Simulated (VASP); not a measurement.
# C (Fd-3m) in VASP: settings compared

The runs below take C through single point, with B3LYP, r2SCAN0+D4.

Program: VASP 6.6.1. These are calculated values, not measurements. Logs are shortened: lines on timing, memory, paths and dates and some standing lists are left out, and cuts for length are marked.

**1. The cell of the first run**

Symmetry: Fd-3m, No. 227, cubic system. The conventional cell has a = 3.543 Å, b = 3.543 Å, c = 3.543 Å, α = 90.00°, β = 90.00°, γ = 90.00°. C (site symmetry -43m) has 4 C at 1.53 Å within 2.0 Å.

**2. Single point, B3LYP**

POSCAR reads:

```
C
1.0
    0.0000000000      1.7714007132      1.7714007132
    1.7714007132      0.0000000000      1.7714007132
    1.7714007132      1.7714007132      0.0000000000
C
2
Direct
    0.7500000000      0.7500000000      0.7500000000
    0.5000000000      0.5000000000      0.5000000000
```

INCAR.step1 reads:

```
SYSTEM = C
PREC     = Accurate       ! precision mode
ENCUT    = 1000           ! plane-wave cutoff, eV
EDIFF    = 1E-5           ! SCF threshold, eV
ISMEAR   = -1             ! smearing method
SIGMA    = 0.05           ! smearing width, eV
LREAL    = .False.        ! projectors in reciprocal space
LASPH    = .True.         ! aspherical terms in the spheres
NELM     = 120            ! most SCF steps
ALGO     = Normal         ! electronic algorithm
ISIF     = 2              ! what is computed and relaxed
LWAVE    = .True.         ! write WAVECAR
LCHARG   = .False.        ! write CHGCAR
NBANDS   = 11             ! bands
GGA      = PE             ! functional
GGA_COMPAT= .False.
```

INCAR.step2 reads:

```
SYSTEM = C
PREC     = Accurate       ! precision mode
ENCUT    = 1000           ! plane-wave cutoff, eV
EDIFF    = 1E-6           ! SCF threshold, eV
ISMEAR   = -1             ! smearing method
SIGMA    = 0.05           ! smearing width, eV
LREAL    = .False.        ! projectors in reciprocal space
LASPH    = .True.         ! aspherical terms in the spheres
NELM     = 120            ! most SCF steps
ALGO     = Normal         ! electronic algorithm
ISIF     = 2              ! what is computed and relaxed
LWAVE    = .False.        ! write WAVECAR
LCHARG   = .False.        ! write CHGCAR
GGA      = B3             ! functional
LHFCALC  = .True.         ! exact exchange
AEXX     = 0.2            ! exact-exchange fraction
AGGAX    = 0.72         
AGGAC    = 0.81         
ALDAC    = 0.19         
PRECFOCK = Normal       
NBANDS   = 11             ! bands
ISTART   = 1            
GGA_COMPAT= .False.
```

KPOINTS reads:

```
Automatic mesh
0
Gamma
  7 7 7
  0 0 0
```

Potentials or basis: VASP PAW PBE potentials, release 64 (C_h).

Command:

```sh
> cat potpaw_PBE.64/C_h/POTCAR > POTCAR
> cp INCAR.step1 INCAR
> mpirun -np 1 vasp_std > vasp.out
> cp INCAR.step2 INCAR
> mpirun -np 1 vasp_std > vasp.out
```

OUTCAR:

```text
SYSTEM = C
   PREC = Accurate
   ENCUT = 1000
   EDIFF = 1E-6
   ISMEAR = -1
   LREAL = .False.
   LASPH = .True.
   NELM = 120
   ISIF = 2
   GGA = B3
   LHFCALC = .True.
   AEXX = 0.2
   PRECFOCK = Normal
   ISTART = 1

 ion  position               nearest neighbor table
   1  0.750  0.750  0.750-
   2  0.500  0.500  0.500-

  LATTYP: Found a face centered cubic cell.
 ALAT       =     3.5428014264

  Lattice vectors:

 A1 = (   0.0000000000,   1.7714007132,   1.7714007132)
 A2 = (   1.7714007132,   0.0000000000,   1.7714007132)
 A3 = (   1.7714007132,   1.7714007132,   0.0000000000)

Analysis of symmetry for initial positions (statically):
=====================================================================
 Subroutine PRICEL returns:
 Original cell was already a primitive cell.

 Routine SETGRP: Setting up the symmetry group for a
 face centered cubic supercell.

 Subroutine GETGRP returns: Found 48 space group operations
 (whereof 24 operations were pure point group operations)
 out of a pool of 48 trial point group operations.

The static configuration has the point symmetry T_d .
 The point group associated with its full space group is O_h .

Analysis of symmetry for dynamics (positions and initial velocities):
=====================================================================
 Subroutine PRICEL returns:
 Original cell was already a primitive cell.

 Routine SETGRP: Setting up the symmetry group for a
 face centered cubic supercell.

 Subroutine GETGRP returns: Found 48 space group operations
 (whereof 24 operations were pure point group operations)
 out of a pool of 48 trial point group operations.

The dynamic configuration has the point symmetry T_d .
 The point group associated with its full space group is O_h .

 Subroutine INISYM returns: Found 48 space group operations
 (whereof 24 operations are pure point group operations),
 and found     1 'primitive' translations

----------------------------------------------------------------------------------------

                                     Primitive cell

  volume of cell :      11.1168

  direct lattice vectors                    reciprocal lattice vectors
     0.000000000  1.771400713  1.771400713    -0.282262503  0.282262503  0.282262503
     1.771400713  0.000000000  1.771400713     0.282262503 -0.282262503  0.282262503
     1.771400713  1.771400713  0.000000000     0.282262503  0.282262503 -0.282262503

  length of vectors
     2.505138913  2.505138913  2.505138913     0.488892997  0.488892997  0.488892997

  position of ions in fractional coordinates (direct lattice)
     0.750000000  0.750000000  0.750000000
     0.500000000  0.500000000  0.500000000

  ion indices of the primitive-cell ions
   primitive index   ion index
                 1           1
                 2           2

----------------------------------------------------------------------------------------

 KPOINTS: Automatic mesh

Automatic generation of k-mesh.
 Grid dimensions read from file:
 generate k-points for:    7    7    7

 Generating k-lattice:

  Cartesian coordinates                     Fractional coordinates (reciprocal lattice)
    -0.040323215  0.040323215  0.040323215     0.142857143  0.000000000  0.000000000
     0.040323215 -0.040323215  0.040323215     0.000000000  0.142857143  0.000000000
     0.040323215  0.040323215 -0.040323215     0.000000000  0.000000000  0.142857143

  Length of vectors
     0.069841857  0.069841857  0.069841857

  Shift w.r.t. Gamma in fractional coordinates (k-lattice)
     0.000000000  0.000000000  0.000000000

 Subroutine IBZKPT returns following result:
 ===========================================

 Found     20 irreducible k-points:

 Following reciprocal coordinates:
            Coordinates               Weight
  0.000000  0.000000  0.000000      1.000000
  0.142857  0.000000  0.000000      8.000000
  0.285714  0.000000  0.000000      8.000000
  0.428571  0.000000  0.000000      8.000000
  0.142857  0.142857  0.000000      6.000000
  0.285714  0.142857  0.000000     24.000000
[... 12 lines left out ...]
 -0.428571  0.428571  0.142857     24.000000
 -0.285714  0.428571  0.142857     24.000000
   k-points           NKPTS =     20   k-points in BZ     NKDIM =    343   number of bands    NBANDS=     11
   number of dos      NEDOS =    301   number of ions     NIONS =      2
   total plane-waves  NPLWV =  21952
   dimension x,y,z NGX =    28 NGY =   28 NGZ =   28
   dimension x,y,z NGXF=    56 NGYF=   56 NGZF=   56
   ions per type =               2
   NGX,Y,Z   is equivalent  to a cutoff of  18.58, 18.58, 18.58 a.u.
   NGXF,Y,Z  is equivalent  to a cutoff of  37.16, 37.16, 37.16 a.u.
 SYSTEM =  C
   PREC   = accura    normal or accurate (medium, high low for compatibility)
   ISTART =      1    job   : 0-new  1-cont  2-samecut
   ICHARG =      0    charge: 1-file 2-atom 10-const
   ISPIN  =      1    spin polarized calculation?
   LNONCOLLINEAR =      F non collinear calculations
   LSORBIT =      F    spin-orbit coupling
   LASPH  =      T    aspherical Exc in radial PAW
   ENCUT  = 1000.0 eV  73.50 Ry    8.57 a.u.   6.46  6.46  6.46*2*pi/ulx,y,z
   NELM   =    120;   NELMIN=  2; NELMDL=  0     # of ELM steps
   EDIFF  = 0.1E-05   stopping-criterion for ELM
   LREAL  =      F    real-space projection
   EDIFFG = 0.1E-04   stopping-criterion for IOM
   NSW    =      0    number of steps for IOM
   IBRION =     -1    ionic relax: 0-MD 1-quasi-New 2-CG
   NFREE  =      0    steps in history (QN), initial steepest desc. (CG)
   ISIF   =      2    stress and relaxation
   ISYM   =      3    0-nonsym 1-usesym 2-fastsym
   POTIM  = 0.5000    time-step for ionic-motion
   TEBEG  =    0.0;   TEEND  =   0.0 temperature during run
   PSTRESS=    0.0 pullay stress
   NELECT =       8.0000    total number of electrons
   NUPDOWN=      -1.0000    fix difference up-down
   EMIN   =  10.00;   EMAX   =-10.00  energy-range for DOS
   EFERMI =   0.00;   METHOD = LEGACY
   ISMEAR =    -1;   SIGMA  =   0.05  broadening in eV -4-tet -1-fermi 0-gaus
   EFERMI_NEDOS =   21; number of points for ismear=-14 and -15
   IALGO  =     38    algorithm
   IMIX   =      1    mixing-type and parameters
     AMIX     =   0.40;   BMIX     =  1.00
     AMIX_MAG =   1.60;   BMIX_MAG =  1.00
  volume/ion in A,a.u.               =       5.56        37.51
  Fermi-wavevector in a.u.,A,eV,Ry     =   1.467049  2.772321 29.282913  2.152233
  Thomas-Fermi vector in A             =   2.582714
   LORBIT       =      0    0 simple, 1 ext, 2 COOP (PROOUT), +10 PAW based schemes
   GGA     = B3    functional components
   LHFCALC =     T    Hartree Fock is set to
   PRECFOCK=normal    Normal, Fast or Accurate (Low or Medium for compatibility)
   ENCUT4O =  -1.0   cutoff for four orbital integrals eV
   NKREDX  =     1    reduce k-point grid by
   NKREDY  =     1    reduce k-point grid by
   NKREDZ  =     1    reduce k-point grid by
   AEXX    =    0.2000 exact exchange contribution
   HFSCREEN=    0.0000 screening length (either q_TF or 0.3 A-1)
   HFSCREENC=   0.0000 screening length for correlation (either q_TF or 0.3 A-1)
   ENCUTFOCK=  -1.0 apply spherical cutoff to Coloumb kernel
   IVDW    =     0    specifies the selected vdW correction
   LEPSILON=     F    determine dielectric tensor
   LRPA    =     F    only Hartree local field effects (RPA)
 non-spin polarized calculation
  energy-cutoff  :     1000.00
  volume of cell :       11.12
 maximum number of plane-waves:       821
 NGX is ok and might be reduce to    28

 number of electron       8.0000000 magnetization

 Free energy of the ion-electron system (eV)
  ---------------------------------------------------
  ext. energy  EPLUGINS =         0.00000000
  ---------------------------------------------------
  free energy    TOTEN  =       -20.14388599 eV

  energy without entropy =      -20.14388599  energy(sigma->0) =      -20.14388599

 E-fermi :  11.5047     XC(G=0): -10.6720

 val. band max:       10.5262364578   @ k =   0.0000   0.0000   0.0000
 cond. band min:      16.7300798433   @ k =   0.2857   0.2857   0.0000
 fundamental gap:      6.2038433854
 Fermi energy:        11.5047176169

 k-point     1 :       0.0000    0.0000    0.0000
  band No.  band energies     occupation
      1     -12.6162      2.00000
      2      10.5262      2.00000
      3      10.5262      2.00000
      4      10.5262      2.00000
      5      18.0513      0.00000
      6      18.0513      0.00000
      7      18.0513      0.00000
      8      26.6643      0.00000
      9      32.4906      0.00000
     10      39.7081      0.00000
     11      39.7081      0.00000

 k-point     2 :       0.1429    0.0000    0.0000
  band No.  band energies     occupation
      1     -12.0116      2.00000
      2       7.3777      2.00000
      3       9.6752      2.00000
      4       9.6752      2.00000
      5      19.1832      0.00000
      6      19.1832      0.00000
      7      19.6584      0.00000
      8      27.1125      0.00000
      9      33.3260      0.00000
     10      36.2546      0.00000
     11      36.2546      0.00000

 k-point     3 :       0.2857    0.0000    0.0000
  band No.  band energies     occupation
      1     -10.2240      2.00000
      2       2.1539      2.00000
      3       8.3622      2.00000
      4       8.3622      2.00000
      5      20.6974      0.00000
      6      20.6974      0.00000
      7      21.1016      0.00000
      8      28.1581      0.00000
      9      34.0738      0.00000
     10      35.7146      0.00000
     11      35.7146      0.00000
[... 211 lines left out ...]
 k-point    19 :      -0.4286    0.4286    0.1429
  band No.  band energies     occupation
      1      -4.9695      2.00000
      2      -0.7207      2.00000
      3       2.4354      2.00000
      4       3.1484      2.00000
      5      19.6208      0.00000
      6      20.8947      0.00000
      7      26.8132      0.00000
      8      29.0011      0.00000
      9      34.5027      0.00000
     10      35.9180      0.00000
     11      43.3239      0.00000

 k-point    20 :      -0.2857    0.4286    0.1429
  band No.  band energies     occupation
      1      -3.5559      2.00000
      2      -1.7405      2.00000
      3       0.7648      2.00000
      4       3.4763      2.00000
      5      20.8149      0.00000
      6      24.6248      0.00000
      7      25.8912      0.00000
      8      26.7638      0.00000
      9      32.4644      0.00000
     10      36.2792      0.00000
     11      41.1952      0.00000

------------------------ aborting loop because EDIFF is reached ----------------------------------------

  FORCE on cell =-STRESS in cart. coord.  units (eV):
  Direction    XX          YY          ZZ          XY          YZ          ZX
  --------------------------------------------------------------------------------------
  -------------------------------------------------------------------------------------
  Total        0.7115240      0.7115240      0.7115240      0.0000000      0.0000000      0.0000000
  in kB      102.5462340    102.5462340    102.5462340      0.0000000      0.0000000      0.0000000
  external PRESSURE =     102.5462340 kB  Pullay stress =       0.0000000 kB

 VOLUME and BASIS-vectors are now :
 -----------------------------------------------------------------------------
  energy-cutoff  :     1000.00
  volume of cell :       11.12
      direct lattice vectors                 reciprocal lattice vectors
     0.000000000  1.771400713  1.771400713    -0.282262503  0.282262503  0.282262503
     1.771400713  0.000000000  1.771400713     0.282262503 -0.282262503  0.282262503
     1.771400713  1.771400713  0.000000000     0.282262503  0.282262503 -0.282262503

 POSITION                                       TOTAL-FORCE (eV/Angst)
 -----------------------------------------------------------------------------------
      2.65710      2.65710      2.65710         0.000000      0.000000      0.000000
      1.77140      1.77140      1.77140        -0.000000     -0.000000     -0.000000
 -----------------------------------------------------------------------------------
    total drift:                                0.000000     -0.000000     -0.000000

  FREE ENERGIE OF THE ION-ELECTRON SYSTEM (eV)
  ---------------------------------------------------
  free  energy   TOTEN  =       -20.1438859947 eV

  energy  without entropy=      -20.1438859947  energy(sigma->0) =      -20.14388599
```

Wall time 6.8 min (1 thread of Intel Xeon Platinum 8488C (Sapphire Rapids), shared host); peak memory 0.16 GiB.

Results:

* Free energy: -20.1439 eV
* Pressure: 10.3 GPa
* Band gap on the k mesh: 6.20 eV (least direct gap 7.53 eV)

Levels at points of the mesh, in eV from the valence-band top:
| k point | band 1 | band 2 | band 3 | band 4 | band 5 | band 6 | band 7 | band 8 |
| --- | --- | --- | --- | --- | --- | --- | --- | --- |
| (0.00, 0.00, 0.00) | -23.14 | 0.00 | 0.00 | 0.00 | 7.53 | 7.53 | 7.53 | 16.14 |

Caveat: the k points lie up to 0.44 Å⁻¹ apart; the PAW data sets were made with another functional, which shifts forces and pressure a little; an odd mesh through Γ misses points on the zone boundary, where band edges can lie.

**3. Single point, r2SCAN0+D4 (4.99 Å³/atom)**

This run uses another cell than the first one, of 4.99 Å³/atom.

POSCAR reads:

```
C
1.0
    0.0000000000      1.7089748850      1.7089748850
    1.7089748850      0.0000000000      1.7089748850
    1.7089748850      1.7089748850      0.0000000000
C
2
Direct
    0.2500000000      0.2500000000      0.2500000000
    1.0000000000      1.0000000000      1.0000000000
```

Changes to INCAR.step1 since step 2:

```diff
@@ -2,3 +2,3 @@
 PREC     = Accurate       ! precision mode
-ENCUT    = 1000           ! plane-wave cutoff, eV
+ENCUT    = 1060           ! plane-wave cutoff, eV
 EDIFF    = 1E-5           ! SCF threshold, eV
@@ -13,4 +13,4 @@
 LCHARG   = .False.        ! write CHGCAR
+GGA      = PE             ! functional
 NBANDS   = 11             ! bands
-GGA      = PE             ! functional
 GGA_COMPAT= .False.
```

INCAR.step2 reads:

```
SYSTEM = C
PREC     = Accurate       ! precision mode
ENCUT    = 1060           ! plane-wave cutoff, eV
EDIFF    = 1E-6           ! SCF threshold, eV
ISMEAR   = -1             ! smearing method
SIGMA    = 0.05           ! smearing width, eV
LREAL    = .False.        ! projectors in reciprocal space
LASPH    = .True.         ! aspherical terms in the spheres
NELM     = 120            ! most SCF steps
ALGO     = Normal         ! electronic algorithm
ISIF     = 2              ! what is computed and relaxed
LWAVE    = .False.        ! write WAVECAR
LCHARG   = .False.        ! write CHGCAR
METAGGA  = R2SCAN         ! meta-GGA
LHFCALC  = .True.         ! exact exchange
AEXX     = 0.25           ! exact-exchange fraction
LMIXTAU  = .True.       
PRECFOCK = Normal       
IVDW     = 13             ! dispersion correction
VDW_S6   = 1.0          
VDW_S8   = 0.8992       
VDW_A1   = 0.4778       
VDW_A2   = 5.8779       
ISTART   = 1            
NBANDS   = 11             ! bands
GGA_COMPAT= .False.
```

KPOINTS reads:

```
regular mesh
0
Gamma
  7 7 7
  0 0 0
```

Potentials or basis: VASP PAW PBE potentials, release 64 (C_h).

Command:

```sh
> cat potpaw_PBE.64/C_h/POTCAR > POTCAR
> cp INCAR.step1 INCAR
> mpirun -np 1 vasp_std > vasp.out
> cp INCAR.step2 INCAR
> mpirun -np 1 vasp_std > vasp.out
```

It took 14 min on 1 thread of Intel Xeon Platinum 8259CL at 2.50GHz (Skylake/Cascade Lake), shared host; peak memory 0.17 GiB.

The run converged. Its results:

* Free energy: -23.2598 eV
* Pressure: 57.4 GPa
* Band gap on the k mesh: 6.63 eV (least direct gap 8.27 eV)
* Dispersion energy per atom: -0.112 eV

Levels at points of the mesh, in eV from the valence-band top:
| k point | band 1 | band 2 | band 3 | band 4 | band 5 | band 6 | band 7 | band 8 |
| --- | --- | --- | --- | --- | --- | --- | --- | --- |
| (0.00, 0.00, 0.00) | -26.25 | 0.00 | 0.00 | 0.00 | 8.27 | 8.27 | 8.27 | 19.59 |

Caveat: the k points lie up to 0.45 Å⁻¹ apart; the PAW data sets were made with another functional, which shifts forces and pressure a little; an odd mesh through Γ misses points on the zone boundary, where band edges can lie.
